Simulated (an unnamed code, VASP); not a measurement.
## One calculation of SiO2, two programs

The input INCAR:

```
SYSTEM = SiO2
PREC = Accurate
ENCUT = 520
EDIFF = 1E-7
ISMEAR = 0
SIGMA = 0.1
LREAL = .False.
LASPH = .True.
NELM = 80
ALGO = Normal
ISIF = 2
LWAVE = .False.
LCHARG = .True.
GGA = PE
IVDW = 12
LELF = .True.
LVHAR = .True.
NBANDS = 44
```

Contents of KPOINTS:

```
Automatic mesh
0
Gamma
  6 4 2
  0 0 0
```

File POSCAR:

```
SiO2
1.0
    2.6869742012      0.0000000000      0.0000000000
    0.0000000000      4.6539758352      0.0000000000
    0.0000000000      0.0000000000      9.1712618967
Si O
4 8
Direct
    0.0000000000      0.3333333333      0.1011144966
    0.5000000000      0.8333333333      0.1011144966
    0.5000000000      0.1666666667      0.6011144966
    1.0000000000      0.6666666667      0.6011144966
    1.0000000000      0.0000000000      0.2008706040
    0.5000000000      0.5000000000      0.2008706040
    0.5000000000      0.1666666667      0.0012992394
    1.0000000000      0.6666666667      0.0012992394
    0.5000000000      0.5000000000      0.7008706040
    1.0000000000      0.0000000000      0.7008706040
    0.0000000000      0.3333333333      0.5012992394
    0.5000000000      0.8333333333      0.5012992394
```

Input for the unnamed code:

```yaml
crystal:
  lattice:
    - [2.6869742012, 0.0, 0.0]
    - [0.0, 4.6539758352, 0.0]
    - [0.0, 0.0, 9.1712618967]
  atoms:
    - { symbol: Si, position: [0.0, 0.3333333333, 0.1011144966] }
    - { symbol: Si, position: [0.5, 0.8333333333, 0.1011144966] }
    - { symbol: Si, position: [0.5, 0.1666666667, 0.6011144966] }
    - { symbol: Si, position: [1.0, 0.6666666667, 0.6011144966] }
    - { symbol: O, position: [1.0, 0.0, 0.200870604] }
    - { symbol: O, position: [0.5, 0.5, 0.200870604] }
    - { symbol: O, position: [0.5, 0.1666666667, 0.0012992394] }
    - { symbol: O, position: [1.0, 0.6666666667, 0.0012992394] }
    - { symbol: O, position: [0.5, 0.5, 0.700870604] }
    - { symbol: O, position: [1.0, 0.0, 0.700870604] }
    - { symbol: O, position: [0.0, 0.3333333333, 0.5012992394] }
    - { symbol: O, position: [0.5, 0.8333333333, 0.5012992394] }
basis:
  ecutwfc: 420
kpoints:
  mp_grid: { grid: [6, 4, 2] }
hamiltonian:
  xc: pbe
  dispersion: d3bj
scf:
  occupations: { method: gaussian, width: 0.1 }
  lower_state_search: "off"
output:
  forces: true
  stress: true
  eigenvalues: true
```

Alike in both runs: task single point; functional PBE; dispersion D3(BJ); k mesh 6 × 4 × 2; occupations gaussian, width 0.1 eV; no spin polarisation.

|  | VASP | unnamed code |
| --- | --- | --- |
| version | VASP 6.6.1 | unnamed code |
| potentials or method | VASP PAW PBE potentials, release 64 (Si, O), cutoff 520 eV | scalar-relativistic, plane waves, PAW |
| valence electrons in the cell | 64 | 64 |

|  | VASP | unnamed code | unnamed code less VASP |
| --- | --- | --- | --- |
| gap on the k mesh at the Fermi level (eV) | 6.14 | 6.16 | +0.025 |
| least direct gap on the mesh (eV) | 6.39 | 6.40 | +0.018 |
| pressure (GPa) | 0.5 | 0.0 | -0.50 |
| traceless stress, the component that is largest in VASP (GPa) | -0.64 | 0.00 | +0.645 |
| rms of the force components (eV/Å) | 0.007 | 0.001 | -0.0065 |

Atom by atom the forces differ by 0.006 eV/Å (rms over components).

How long it took:

|  | unnamed code | VASP |
| --- | --- | --- |
| wall time | 6.7 s | not given |
| run on | 1 thread | 1 core |
| processor | Intel Xeon Platinum 8488C (Sapphire Rapids) | Intel Xeon 6975P-C (Granite Rapids) |
| launch command | `dft run input.yaml --threads 1 --pin off --max-ram 2560MiB --backend cpu --events-out ev --progress --plain --runs-dir out` | `mpirun -np 1 vasp_std > vasp.out` |

Each time is that of a single run on a host shared with other jobs, which can slow it. A run may also have computed things that aren't shown. The unnamed code was a development build. These times show the scale of the cost.
